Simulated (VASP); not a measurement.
# Ag (Fm-3m) in VASP: further runs

The runs below take Ag through single point, relaxation of volume and atoms at fixed shape, with PBEsol.

Everything below comes from runs of VASP 6.6.1. Logs are shortened: lines on timing, memory, paths and dates and some standing lists are left out, and cuts for length are marked.

## 1. The cell of the first run

Symmetry: Fm-3m, No. 225, cubic system. The conventional cell has a = 4.052 Å, b = 4.052 Å, c = 4.052 Å, α = 90.00°, β = 90.00°, γ = 90.00°. Within 3.8 Å of Ag (site symmetry m-3m) lie 12 Ag at 2.87 Å.

## 2. Single point, PBEsol

Contents of INCAR:

```
SYSTEM = Ag
  PREC = Accurate
  ENCUT = 500
  EDIFF = 1E-6
  ISMEAR = -1
  SIGMA = 0.1
  LREAL = .FALSE.
  LASPH = .TRUE.
  NELM = 120
  ALGO = Normal
  ISIF = 2
  LWAVE = .FALSE.
  LCHARG = .TRUE.
  GGA = PS
  LELF = .TRUE.
  LVHAR = .TRUE.
  NBANDS = 12
  GGA_COMPAT = .FALSE.
```

Contents of KPOINTS:

```
Automatic mesh
0
G
  9 9 9
  0 0 0
```

Contents of POSCAR:

```
Ag
1.0
    2.8652514252      0.0000000000      0.0000000000
    1.4326257126      2.4813805225      0.0000000000
    1.4326257126      0.8271268408      2.3394679922
Ag
1
Direct
    0.0000000000      0.0000000000      0.0000000000
```

Potentials or basis: VASP PAW PBE potentials, release 64 (Ag).

Command:

```bash
$ cat potpaw_PBE.64/Ag/POTCAR > POTCAR
$ mpirun -np 1 vasp_std > vasp.out
```

OUTCAR:

```text
SYSTEM = Ag
   PREC = Accurate
   ENCUT = 500
   EDIFF = 1E-6
   ISMEAR = -1
   LREAL = .FALSE.
   LASPH = .TRUE.
   NELM = 120
   ISIF = 2
   GGA = PS

 ion  position               nearest neighbor table
   1  0.000  0.000  0.000-

  LATTYP: Found a face centered cubic cell.
 ALAT       =     4.0520774252

  Lattice vectors:

 A1 = (   2.8652514252,   0.0000000000,   0.0000000000)
 A2 = (   1.4326257126,   2.4813805225,   0.0000000000)
 A3 = (   1.4326257126,   0.8271268408,   2.3394679922)

Analysis of symmetry for initial positions (statically):
=====================================================================
 Subroutine PRICEL returns:
 Original cell was already a primitive cell.

 Routine SETGRP: Setting up the symmetry group for a
 face centered cubic supercell.

 Subroutine GETGRP returns: Found 48 space group operations
 (whereof 48 operations were pure point group operations)
 out of a pool of 48 trial point group operations.

The static configuration has the point symmetry O_h .

Analysis of symmetry for dynamics (positions and initial velocities):
=====================================================================
 Subroutine PRICEL returns:
 Original cell was already a primitive cell.

 Routine SETGRP: Setting up the symmetry group for a
 face centered cubic supercell.

 Subroutine GETGRP returns: Found 48 space group operations
 (whereof 48 operations were pure point group operations)
 out of a pool of 48 trial point group operations.

The dynamic configuration has the point symmetry O_h .

 Subroutine INISYM returns: Found 48 space group operations
 (whereof 48 operations are pure point group operations),
 and found     1 'primitive' translations

----------------------------------------------------------------------------------------

                                     Primitive cell

  volume of cell :      16.6331

  direct lattice vectors                    reciprocal lattice vectors
     2.865251425  0.000000000  0.000000000     0.349009511 -0.201500735 -0.142482536
     1.432625713  2.481380522  0.000000000     0.000000000  0.403001471 -0.142482536
     1.432625713  0.827126841  2.339467992     0.000000000  0.000000000  0.427447609

  length of vectors
     2.865251425  2.865251425  2.865251425     0.427447609  0.427447609  0.427447609

  position of ions in fractional coordinates (direct lattice)
     0.000000000  0.000000000  0.000000000

  ion indices of the primitive-cell ions
   primitive index   ion index
                 1           1

----------------------------------------------------------------------------------------

 KPOINTS: Automatic mesh

Automatic generation of k-mesh.
 Grid dimensions read from file:
 generate k-points for:    9    9    9

 Generating k-lattice:

  Cartesian coordinates                     Fractional coordinates (reciprocal lattice)
     0.038778835 -0.022388971 -0.015831393     0.111111111  0.000000000  0.000000000
     0.000000000  0.044777941 -0.015831393     0.000000000  0.111111111 -0.000000000
     0.000000000  0.000000000  0.047494179     0.000000000  0.000000000  0.111111111

  Length of vectors
     0.047494179  0.047494179  0.047494179

  Shift w.r.t. Gamma in fractional coordinates (k-lattice)
     0.000000000  0.000000000  0.000000000

 Subroutine IBZKPT returns following result:
 ===========================================

 Found     35 irreducible k-points:

 Following reciprocal coordinates:
            Coordinates               Weight
  0.000000  0.000000  0.000000      1.000000
  0.111111  0.000000  0.000000      8.000000
  0.222222 -0.000000  0.000000      8.000000
  0.333333  0.000000  0.000000      8.000000
  0.444444 -0.000000  0.000000      8.000000
  0.111111  0.111111 -0.000000      6.000000
[... 16 lines left out ...]
 -0.333333  0.333333 -0.000000     12.000000
  0.444444  0.444444  0.000000      6.000000
 [... further k-points ...]
   k-points           NKPTS =     35   k-points in BZ     NKDIM =     35   number of bands    NBANDS=     12
   number of dos      NEDOS =    301   number of ions     NIONS =      1
   total plane-waves  NPLWV =  13824
   dimension x,y,z NGX =    24 NGY =   24 NGZ =   24
   dimension x,y,z NGXF=    48 NGYF=   48 NGZF=   48
   ions per type =               1
   NGX,Y,Z   is equivalent  to a cutoff of  13.93, 13.93, 13.93 a.u.
   NGXF,Y,Z  is equivalent  to a cutoff of  27.85, 27.85, 27.85 a.u.
 SYSTEM =  Ag
   PREC   = accura    normal or accurate (medium, high low for compatibility)
   ISTART =      0    job   : 0-new  1-cont  2-samecut
   ICHARG =      2    charge: 1-file 2-atom 10-const
   ISPIN  =      1    spin polarized calculation?
   LNONCOLLINEAR =      F non collinear calculations
   LSORBIT =      F    spin-orbit coupling
   LASPH  =      T    aspherical Exc in radial PAW
   ENCUT  =  500.0 eV  36.75 Ry    6.06 a.u.   5.22  5.22  5.22*2*pi/ulx,y,z
   NELM   =    120;   NELMIN=  2; NELMDL= -5     # of ELM steps
   EDIFF  = 0.1E-05   stopping-criterion for ELM
   LREAL  =      F    real-space projection
   EDIFFG = 0.1E-04   stopping-criterion for IOM
   NSW    =      0    number of steps for IOM
   IBRION =     -1    ionic relax: 0-MD 1-quasi-New 2-CG
   NFREE  =      0    steps in history (QN), initial steepest desc. (CG)
   ISIF   =      2    stress and relaxation
   ISYM   =      2    0-nonsym 1-usesym 2-fastsym
   POTIM  = 0.5000    time-step for ionic-motion
   TEBEG  =    0.0;   TEEND  =   0.0 temperature during run
   PSTRESS=    0.0 pullay stress
   NELECT =      11.0000    total number of electrons
   NUPDOWN=      -1.0000    fix difference up-down
   EMIN   =  10.00;   EMAX   =-10.00  energy-range for DOS
   EFERMI =   0.00;   METHOD = LEGACY
   ISMEAR =    -1;   SIGMA  =   0.10  broadening in eV -4-tet -1-fermi 0-gaus
   EFERMI_NEDOS =   21; number of points for ismear=-14 and -15
   IALGO  =     38    algorithm
   IMIX   =      4    mixing-type and parameters
     AMIX     =   0.40;   BMIX     =  1.00
     AMIX_MAG =   1.60;   BMIX_MAG =  1.00
  volume/ion in A,a.u.               =      16.63       112.25
  Fermi-wavevector in a.u.,A,eV,Ry     =   1.426312  2.695340 27.679244  2.034367
  Thomas-Fermi vector in A             =   2.546603
   LORBIT       =      0    0 simple, 1 ext, 2 COOP (PROOUT), +10 PAW based schemes
   GGA     = PS    functional components
   LHFCALC =     F    Hartree Fock is set to
   AEXX    =    0.0000 exact exchange contribution
   IVDW    =     0    specifies the selected vdW correction
   LEPSILON=     F    determine dielectric tensor
   LRPA    =     F    only Hartree local field effects (RPA)
 non-spin polarized calculation
  energy-cutoff  :      500.00
  volume of cell :       16.63
 maximum number of plane-waves:       440
 NGX is ok and might be reduce to    24
   NGX = 11   NGY = 11   NGZ = 11

 number of electron      11.0000001 magnetization

 Free energy of the ion-electron system (eV)
  ---------------------------------------------------
  ext. energy  EPLUGINS =         0.00000000
  ---------------------------------------------------
  free energy    TOTEN  =        -3.33025420 eV

  energy without entropy =       -3.32616564  energy(sigma->0) =       -3.32820992

 E-fermi :   8.7506     XC(G=0): -12.5604

 val. band max:        8.4570656351   @ k =   0.4444   0.3333   0.0000
 cond. band min:       8.9710564384   @ k =  -0.4444   0.1111  -0.0000
 fundamental gap:      0.5139908032
 Fermi energy:         8.7506435085

 k-point     1 :       0.0000    0.0000    0.0000
  band No.  band energies     occupation
      1       0.5652      2.00000
      2       3.7176      2.00000
      3       3.7176      2.00000
      4       3.7176      2.00000
      5       4.8101      2.00000
      6       4.8101      2.00000
      7      24.6193      0.00000
      8      28.3363      0.00000
      9      28.3363      0.00000
     10      28.3363      0.00000
     11      33.2203      0.00000
     12      34.5111      0.00000

 k-point     2 :       0.1111    0.0000    0.0000
  band No.  band energies     occupation
      1       0.9497      2.00000
      2       3.6359      2.00000
      3       3.8194      2.00000
      4       3.8194      2.00000
      5       4.7766      2.00000
      6       4.7766      2.00000
      7      24.4660      0.00000
      8      26.0502      0.00000
      9      28.5094      0.00000
     10      28.5094      0.00000
     11      32.5398      0.00000
     12      33.9334      0.00000

 k-point     3 :       0.2222   -0.0000    0.0000
  band No.  band energies     occupation
      1       1.8310      2.00000
      2       3.7262      2.00000
      3       3.9369      2.00000
      4       3.9369      2.00000
      5       4.8612      2.00000
      6       4.8612      2.00000
      7      20.9544      0.00000
      8      25.3992      0.00000
      9      28.6133      0.00000
     10      28.6133      0.00000
     11      31.5483      0.00000
     12      32.4164      0.00000
[... 286 lines left out ...]
 k-point    23 :      -0.3333    0.3333   -0.0000
  band No.  band energies     occupation
      1       2.6994      2.00000
      2       3.3018      2.00000
      3       3.9468      2.00000
      4       4.7583      2.00000
      5       5.3483      2.00000
      6      11.7599      0.00000
      7      14.4727      0.00000
      8      16.2326      0.00000
      9      22.9720      0.00000
     10      25.4816      0.00000
     11      35.2473      0.00000
     12      35.3464      0.00000

 k-point    24 :       0.4444    0.4444    0.0000
  band No.  band energies     occupation
      1       2.0418      2.00000
      2       2.1844      2.00000
      3       5.5879      2.00000
      4       5.7745      2.00000
      5       5.7745      2.00000
      6       9.3200      0.00671
      7      16.4669      0.00000
      8      19.5462      0.00000
      9      19.5462      0.00000
     10      26.0095      0.00000
     11      26.0988      0.00000
     12      38.5354      0.00000

 [... further k-points ...]
[... 5 lines left out ...]
  --------------------------------------------------------------------------------------
  -------------------------------------------------------------------------------------
  Total       -0.0200843     -0.0200843     -0.0200843      0.0000000      0.0000000     -0.0000000
  in kB       -1.9346155     -1.9346155     -1.9346155      0.0000000      0.0000000     -0.0000000
  external PRESSURE =      -1.9346155 kB  Pullay stress =       0.0000000 kB

 VOLUME and BASIS-vectors are now :
 -----------------------------------------------------------------------------
  energy-cutoff  :      500.00
  volume of cell :       16.63
      direct lattice vectors                 reciprocal lattice vectors
     2.865251425  0.000000000  0.000000000     0.349009511 -0.201500735 -0.142482536
     1.432625713  2.481380522  0.000000000     0.000000000  0.403001471 -0.142482536
     1.432625713  0.827126841  2.339467992     0.000000000  0.000000000  0.427447609

 POSITION                                       TOTAL-FORCE (eV/Angst)
 -----------------------------------------------------------------------------------
      0.00000      0.00000      0.00000        -0.000000      0.000000      0.000000
 -----------------------------------------------------------------------------------
    total drift:                               -0.000000      0.000000      0.000000

  FREE ENERGIE OF THE ION-ELECTRON SYSTEM (eV)
  ---------------------------------------------------
  free  energy   TOTEN  =        -3.3302541962 eV

  energy  without entropy=       -3.3261656384  energy(sigma->0) =       -3.32820992
```

Wall time 6.7 s (1 thread of AMD EPYC 7R13 (Zen 3), shared host); peak memory 0.11 GiB.

What came out:

- Free energy: -3.3303 eV
- Pressure: -0.2 GPa

Caveat: the PAW data sets were made with another functional, which shifts forces and pressure a little.

## 3. Relaxation of volume and atoms at fixed shape, PBEsol

This run uses another cell than the first one, of 17.05 Å³/atom, 1.025 times its volume.

Contents of INCAR:

```
  PREC = Accurate
  ENCUT = 500
  EDIFF = 1E-7
  ISMEAR = -1
  SIGMA = 0.1
  LREAL = F
  LASPH = T
  NELM = 120
  ALGO = Normal
  ISIF = 8
  LWAVE = F
  LCHARG = F
  GGA = PS
  IBRION = 2
  NSW = 80
  EDIFFG = -0.01
  GGA_COMPAT = F
  NELMIN = 4
```

Contents of KPOINTS:

```
Automatic mesh
0
Gamma
  9 9 9
```

Contents of POSCAR:

```
Ag
1.0
    2.8888850000      0.0000000000      0.0000000000
    1.4444425000      2.5018477986      0.0000000000
    1.4444425000      0.8339492662      2.3587647252
Ag
1
Direct
    0.0000000000      0.0000000000      0.0000000000
```

Potentials or basis: VASP PAW PBE potentials, release 64 (Ag).

Command:

```bash
$ cat potpaw_PBE.64/Ag/POTCAR > POTCAR
$ mpirun -np 1 vasp_std > vasp.out
```

OUTCAR:

```text
PREC = Accurate
   ENCUT = 500
   EDIFF = 1E-7
   ISMEAR = -1
   LREAL = F
   LASPH = T
   NELM = 120
   ISIF = 8
   GGA = PS
   IBRION = 2
   NSW = 80
   EDIFFG = -0.01
   NELMIN = 4

 ion  position               nearest neighbor table
   1  0.000  0.000  0.000-

  LATTYP: Found a face centered cubic cell.
 ALAT       =     4.0855003471

  Lattice vectors:

 A1 = (   2.8888850000,   0.0000000000,   0.0000000000)
 A2 = (   1.4444425000,   2.5018477986,   0.0000000000)
 A3 = (   1.4444425000,   0.8339492662,   2.3587647252)

Analysis of symmetry for initial positions (statically):
=====================================================================
 Subroutine PRICEL returns:
 Original cell was already a primitive cell.

 Routine SETGRP: Setting up the symmetry group for a
 face centered cubic supercell.

 Subroutine GETGRP returns: Found 48 space group operations
 (whereof 48 operations were pure point group operations)
 out of a pool of 48 trial point group operations.

The static configuration has the point symmetry O_h .

Analysis of symmetry for dynamics (positions and initial velocities):
=====================================================================
 Subroutine PRICEL returns:
 Original cell was already a primitive cell.

 Routine SETGRP: Setting up the symmetry group for a
 face centered cubic supercell.

 Subroutine GETGRP returns: Found 48 space group operations
 (whereof 48 operations were pure point group operations)
 out of a pool of 48 trial point group operations.

The dynamic configuration has the point symmetry O_h .

 Subroutine INISYM returns: Found 48 space group operations
 (whereof 48 operations are pure point group operations),
 and found     1 'primitive' translations

----------------------------------------------------------------------------------------

                                     Primitive cell
[... 118 lines left out ...]
   LEPSILON=     F    determine dielectric tensor
   LRPA    =     F    only Hartree local field effects (RPA)
 conjugate gradient relaxation of ions
 non-spin polarized calculation
  energy-cutoff  :      500.00
  volume of cell :       17.05
 maximum number of plane-waves:       448
 NGX is ok and might be reduce to    24
   NGX = 11   NGY = 11   NGZ = 11

--------------------------------------- Ionic step        1  -------------------------------------------

 number of electron      10.9999999 magnetization

 Free energy of the ion-electron system (eV)
  ---------------------------------------------------
  ext. energy  EPLUGINS =         0.00000000
  ---------------------------------------------------
  free energy    TOTEN  =        -3.32627407 eV

  energy without entropy =       -3.32216335  energy(sigma->0) =       -3.32421871

------------------------ aborting loop because EDIFF is reached ----------------------------------------

  FORCE on cell =-STRESS in cart. coord.  units (eV):
  Direction    XX          YY          ZZ          XY          YZ          ZX
  --------------------------------------------------------------------------------------
  -------------------------------------------------------------------------------------
  Total       -0.3099203     -0.3099203     -0.3099203     -0.0000000     -0.0000000     -0.0000000
  in kB      -29.1262657    -29.1262657    -29.1262657     -0.0000000     -0.0000000     -0.0000000
  external PRESSURE =     -29.1262657 kB  Pullay stress =       0.0000000 kB
[... 57 lines left out ...]
--------------------------------------- Ionic step        3  -------------------------------------------

 number of electron      11.0000001 magnetization

 Free energy of the ion-electron system (eV)
  ---------------------------------------------------
  ext. energy  EPLUGINS =         0.00000000
  ---------------------------------------------------
  free energy    TOTEN  =        -3.33045064 eV

  energy without entropy =       -3.32636169  energy(sigma->0) =       -3.32840616

 E-fermi :   8.7751     XC(G=0): -12.5710

 val. band max:        8.4819923555   @ k =   0.4444   0.3333   0.0000
 cond. band min:       8.9948458238   @ k =  -0.4444   0.1111  -0.0000
 fundamental gap:      0.5128534683
 Fermi energy:         8.7751432428

 k-point     1 :       0.0000    0.0000    0.0000
  band No.  band energies     occupation
      1       0.5771      2.00000
      2       3.7362      2.00000
      3       3.7362      2.00000
      4       3.7362      2.00000
      5       4.8322      2.00000
      6       4.8322      2.00000
      7      24.6481      0.00000
      8      28.3756      0.00000
      9      28.3756      0.00000
[... 265 lines left out ...]
 k-point    24 :       0.4444    0.4444    0.0000
  band No.  band energies     occupation
      1       2.0550      2.00000
      2       2.1983      2.00000
      3       5.6123      2.00000
      4       5.7995      2.00000
      5       5.7995      2.00000
      6       9.3436      0.00677
      7      16.5062      0.00000
      8      19.5810      0.00000
      9      19.5810      0.00000

 [... further k-points ...]
[... 5 lines left out ...]
  --------------------------------------------------------------------------------------
  -------------------------------------------------------------------------------------
  Total       -0.0001456     -0.0001456     -0.0001456     -0.0000000      0.0000000     -0.0000000
  in kB       -0.0140476     -0.0140476     -0.0140476     -0.0000000      0.0000000     -0.0000000
  external PRESSURE =      -0.0140476 kB  Pullay stress =       0.0000000 kB
[... 16 lines left out ...]
  FREE ENERGIE OF THE ION-ELECTRON SYSTEM (eV)
  ---------------------------------------------------
  free  energy   TOTEN  =        -3.3304506404 eV

  energy  without entropy=       -3.3263616880  energy(sigma->0) =       -3.32840616

 reached required accuracy - stopping structural energy minimisation
```

OSZICAR:

```text
N       E                     dE             d eps       ncg     rms          rms(c)
DAV:   1     0.438202082272E+02    0.43820E+02   -0.55555E+03   646   0.106E+03
DAV:   2    -0.328424316101E+01   -0.47104E+02   -0.44661E+02   655   0.205E+02
DAV:   3    -0.367632682680E+01   -0.39208E+00   -0.39198E+00   773   0.226E+01
[... 23 lines left out ...]
DAV:   3    -0.333078513011E+01    0.13611E-02   -0.35085E-03   636   0.597E-01    0.324E-01
DAV:   4    -0.333044861380E+01    0.33652E-03   -0.44557E-04   659   0.204E-01    0.123E-02
DAV:   5    -0.333044998463E+01   -0.13708E-05   -0.13960E-05   658   0.369E-02    0.579E-03
DAV:   6    -0.333045063873E+01   -0.65410E-06   -0.87994E-07   671   0.109E-02    0.479E-04
DAV:   7    -0.333045064040E+01   -0.16714E-08   -0.29633E-09   361   0.618E-04
   3 F= -.33304506E+01 E0= -.33284062E+01  d E =-.417657E-02
```

CONTCAR:

```text
Ag
   1.00000000000000
     2.8635610372441271    0.0000000000000000    0.0000000000000000
     1.4317805186220636    2.4799166035290265    0.0000000000000000
     1.4317805186220636    0.8266388678430089    2.3380877961942308
  Ag
     1
Direct
     0.0000000000000000    0.0000000000000000    0.0000000000000000

  0.00000000E+00  0.00000000E+00  0.00000000E+00
```

Wall time 12 s (1 thread of AMD EPYC 7R13 (Zen 3), shared host); peak memory 0.12 GiB.

What came out:

```
Free energy                            : -3.3305 eV
Relaxed volume                         : 16.60 Å³/atom
Relaxed cell                           : a = 2.864 Å, b = 2.864 Å, c = 2.864 Å, α = 60.00°, β = 60.00°, γ = 60.00°
Space group after relaxing (to 0.05 Å) : Fm-3m (No. 225)
Energy gained by relaxing              : 4.2 meV/atom
Ionic steps                            : 3
Pressure after relaxing                : 0.0 GPa
```

The path:
| step | energy change (eV) | largest force (eV/Å) | pressure (GPa) | volume (Å³) |
| --- | --- | --- | --- | --- |
| 1 | 0.0000 | 0.0000 | -2.91 | 17.05 |
| 2 | -0.0019 | 0.0000 | 2.37 | 16.29 |
| 3 | -0.0042 | 0.0000 | 0.00 | 16.60 |

Final structure:
```
Ag
1.0
     2.86356    0.00000    0.00000
     1.43178    2.47992    0.00000
     1.43178    0.82664    2.33809
Ag
1
Direct
  0.00000 0.00000 0.00000
```

Caveat: the PAW data sets were made with another functional, which shifts forces and pressure a little.
